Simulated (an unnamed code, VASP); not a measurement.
**One calculation of Mo3H, two programs**

File INCAR:

```
SYSTEM = Mo3H
PREC = Accurate
ENCUT = 600
EDIFF = 1E-7
ISMEAR = 0
SIGMA = 0.2
LREAL = .False.
LASPH = .True.
NELM = 100
ALGO = Normal
ISIF = 3
LWAVE = .False.
LCHARG = .False.
GGA = PE
IBRION = 2
NSW = 36
EDIFFG = -0.08
```

Contents of KPOINTS:

```
Automatic mesh
0
Gamma
  5 5 5
  0 0 0
```

POSCAR

```
Mo3H
1.0
    3.9666547000      0.0000000000      0.0000000000
    0.0000000000      3.9666547000      0.0000000000
    0.0000000000      0.0000000000      3.9666547000
H Mo
1 3
Direct
    0.5000000000      0.5000000000      0.5000000000
    0.0000000000      0.5000000000      0.5000000000
    0.5000000000      0.0000000000      0.5000000000
    0.5000000000      0.5000000000      0.0000000000
```

Input for the unnamed code:

```yaml
crystal:
  lattice:
    - [3.9666547, 0.0, 0.0]
    - [0.0, 3.9666547, 0.0]
    - [0.0, 0.0, 3.9666547]
  atoms:
    - { symbol: H, position: [0.5, 0.5, 0.5] }
    - { symbol: Mo, position: [0.0, 0.5, 0.5] }
    - { symbol: Mo, position: [0.5, 0.0, 0.5] }
    - { symbol: Mo, position: [0.5, 0.5, 0.0] }
basis:
  ecutwfc: 420
kpoints:
  mp_grid: { grid: [5, 5, 5] }
hamiltonian:
  xc: pbe
scf:
  occupations: { method: gaussian, width: 0.2 }
  lower_state_search: "off"
output:
  forces: true
  stress: true
  eigenvalues: true
relax:
  adjacent_minimum: "off"
  f_tol: 0.08
  max_steps: 16
  cell: { stress_tol: 0.8 }
```

Alike in both runs: task relaxation of cell and atoms; functional PBE; k mesh 5 × 5 × 5; occupations gaussian, width 0.2 eV; no spin polarisation.

|  | VASP | unnamed code |
| --- | --- | --- |
| version | VASP 6.6.1 | unnamed code |
| potentials or method | VASP PAW PBE potentials, release 64 (H, Mo_sv) | scalar-relativistic, plane waves, PAW |
| plane-wave cutoff (eV) | 600 | 420 |
| valence electrons in the cell | 43 | 43 |

The unnamed code gave:

| Quantity | Value |
| --- | --- |
| gap on the k mesh at the Fermi level, each at its own relaxed structure (eV) | none |
| relaxed volume (Å³/atom) | 14.71 |
| relaxed length of the cell vector where the two differ most in proportion (Å) | 3.890 |

**Question.** Which values does VASP return?

**Answer.** gap on the k mesh at the Fermi level, each at its own relaxed structure (eV): none; relaxed volume (Å³/atom): 14.76; relaxed length of the cell vector where the two differ most in proportion (Å): 3.894.

A gap of «none» marks a metal or a gap that the smearing closes.

Cost of the runs:

- unnamed code: 5.4 s of wall time on 1 thread of an Arm Neoverse V2, started by `dft run input.yaml --threads 1 --pin off --max-ram 2560MiB --backend cpu --events-out ev --progress --plain --runs-dir out`.

Each run was timed once on a host shared with other jobs, which can slow it. The unnamed code's time covers its whole relaxation, of 5 steps. The unnamed code was a development build.
